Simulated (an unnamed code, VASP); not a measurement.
PtSeO: VASP beside the unnamed code

```
CELL_PARAMETERS angstrom
3.26602 0.00000 0.00000
-1.63301 2.82845 0.00000
0.00000 0.00000 29.29638
ATOMIC_POSITIONS crystal
Pt 0.00000 0.00000 0.31198
O 0.33333 0.66667 0.34713
Se 0.66667 0.33333 0.26250
```

Change from the starting cell: hydrostatic strain -5.0%.

Alike in both runs: task single point; functional r2SCAN; k mesh 12 × 12 × 1; no spin polarisation.

|  | VASP | unnamed code |
| --- | --- | --- |
| version | VASP 6.6.1 | unnamed code |
| potentials or method | VASP PAW PBE potentials, release 64 (Pt, O, Se) | plane waves, PAW |
| plane-wave cutoff (eV) | 520 | 500 |
| occupations | gaussian, width 0.01 eV | fixed |
| valence electrons in the cell | 22 | 40 |

The unnamed code gave:

* gap on the k mesh at the Fermi level (eV): 0.86
* rms of the force components (eV/Å): 0.001

Q: Which values does VASP return?

A: gap on the k mesh at the Fermi level (eV): 0.84; rms of the force components (eV/Å): 0.033.

VASP's potentials were made for PBE, not for r2SCAN. Atom by atom the forces differ by 0.032 eV/Å (rms over components). VASP's potentials hold 22 valence electrons a cell and the unnamed code's 40, so a difference there can come from the potentials and not from the codes.

Neither program's run includes spin-orbit coupling.

Cost of the runs:

- unnamed code: 19 s of wall time on 4 threads of an Arm Neoverse N1, started by `dft run input.yaml --threads 4 --pin off --max-ram 5529MiB --backend cpu --events-out ev --progress --plain --runs-dir out`.

Each time is that of a single run on a shared host, so it is rough. A run may also have computed things that aren't shown. The unnamed code was a development build. These times show the scale of the cost.
